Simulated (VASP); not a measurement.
Set up this calculation in VASP 6.6.1, as the native input.

| Property | Result |
| --- | --- |
| Task | relaxation of the atoms |
| Functional | PBEsol |
| Potentials or basis | VASP PAW PBE potentials, release 64 (Si, Ti_sv) |
| Cutoff | 520 eV |
| k mesh | 8 × 8 × 1 |
| Occupations | gaussian, width 0.1 eV |
| Spin | no spin polarisation |
| Dipole correction | yes |
| Atoms held fixed (from 0) | [0, 1, 2, 3, 10, 11] |
| Further INCAR settings | ALGO = Normal; EDIFF = 1e-07; IBRION = 2; EDIFFG = -0.03; NSW = 90 |

The structure of Ti2Si5 lies in POSCAR:

```
Ti2Si5
1.0
    3.5170496056      0.0000000000      0.0000000000
    0.0000000000      3.5556151837      0.0000000000
    0.0000000000      0.0000000000     30.3557281173
Si Ti
10 4
Selective dynamics
Direct
    0.0000000000      0.2500000000      0.2800130495  F F F
    0.5000000000      0.7500000000      0.2802594700  F F F
    0.0000000000      0.7500000000      0.3636904965  F F F
    0.0000000000      0.2500000000      0.4164457632  F F F
    0.5000000000      0.2500000000      0.4998767897  T T T
    0.0000000000      0.7500000000      0.5001232103  T T T
    0.5000000000      0.7500000000      0.5835542368  T T T
    0.5000000000      0.2500000000      0.6363095035  T T T
    0.0000000000      0.2500000000      0.7197405300  T T T
    0.5000000000      0.7500000000      0.7199869505  T T T
    0.5000000000      0.2500000000      0.3450036521  F F F
    0.5000000000      0.7500000000      0.4351326076  F F F
    0.0000000000      0.2500000000      0.5648673924  T T T
    0.0000000000      0.7500000000      0.6549963479  T T T
```

The input as run:

INCAR

```
SYSTEM = Ti2Si5
PREC = Accurate
ENCUT = 520
EDIFF = 1E-7
ISMEAR = 0
SIGMA = 0.1
LREAL = .FALSE.
LASPH = .TRUE.
NELM = 80
ALGO = Normal
ISIF = 2
LWAVE = .FALSE.
LCHARG = .FALSE.
LDIPOL = .TRUE.
IDIPOL = 3
DIPOL = 0.5 0.5 0.500
GGA = PS
IBRION = 2
NSW = 90
EDIFFG = -0.03
KPAR = 4
```

KPOINTS

```
regular mesh
0
G
  8 8 1
  0 0 0
```

Potentials or basis: VASP PAW PBE potentials, release 64 (Si, Ti_sv).

Command:

```console
$ cat potpaw_PBE.64/Si/POTCAR potpaw_PBE.64/Ti_sv/POTCAR > POTCAR
$ mpirun -np 4 vasp_std > vasp.out
```

It gave:

The energy gained by relaxing is 5.7 meV/atom and the ionic steps are 19. The band gap on the k mesh is zero (bands 44 and 45 overlap by 1.22 eV).

Run time: 35 min on 4 MPI ranks on Intel(R) Xeon(R) 6975P-C (Granite Rapids), on a shared host, peak memory 0.74 GiB a rank.
